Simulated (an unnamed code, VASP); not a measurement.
## One calculation of BaTiO3, two programs

```
Ba Ti O
1.0
     4.06313    0.00000    0.00000
     0.00000    2.91265    2.80844
     0.00000   -2.91265    2.80844
Ba Ti O
1 1 3
Direct
  0.00000 0.00808 0.00808
  0.50000 0.51971 0.51971
  0.00000 0.49163 0.49163
  0.50000 0.49381 0.98300
  0.50000 0.98300 0.49381
```

Alike in both runs: task single point; functional PBE; k mesh 6 × 6 × 6; occupations gaussian, width 0.05 eV; no spin polarisation; Hubbard terms Ti d U = 4.0 eV.

|  | VASP | unnamed code |
| --- | --- | --- |
| version | VASP 6.6.1 | unnamed code |
| potentials or method | VASP PAW PBE potentials, release 64 (Ba_sv, Ti_sv, O_h) | scalar-relativistic, plane waves, PAW |
| plane-wave cutoff (eV) | 1340 | 420 |
| valence electrons in the cell | 40 | 40 |

The unnamed code gave:

| Quantity | Value |
| --- | --- |
| gap on the k mesh at the Fermi level (eV) | 2.53 |
| least direct gap on the mesh (eV) | 2.90 |
| pressure (GPa) | 0.0 |
| traceless stress, the component that is largest in VASP (GPa) | 5.51 |
| rms of the force components (eV/Å) | 0.061 |

Question: Estimate VASP's values.

Answer: gap on the k mesh at the Fermi level (eV): 2.47; least direct gap on the mesh (eV): 2.86; pressure (GPa): 3.3; traceless stress, the component that is largest in VASP (GPa): 5.68; rms of the force components (eV/Å): 0.269.

The programs project onto different local orbitals, so the same U acts differently, and such runs can settle in different states. Atom by atom the forces differ by 0.216 eV/Å (rms over components).

Spin-orbit coupling is off throughout.

How long it took:

- unnamed code: 17 s of wall time on 1 thread of an Intel Xeon Platinum 8259CL (Skylake/Cascade Lake), started by `dft run input.yaml --threads 1 --pin off --max-ram 2560MiB --backend cpu --events-out ev --progress --plain --runs-dir out`.

Each run was timed once on a shared host, so it is rough. A run may also have computed things that aren't shown. The unnamed code was a development build.
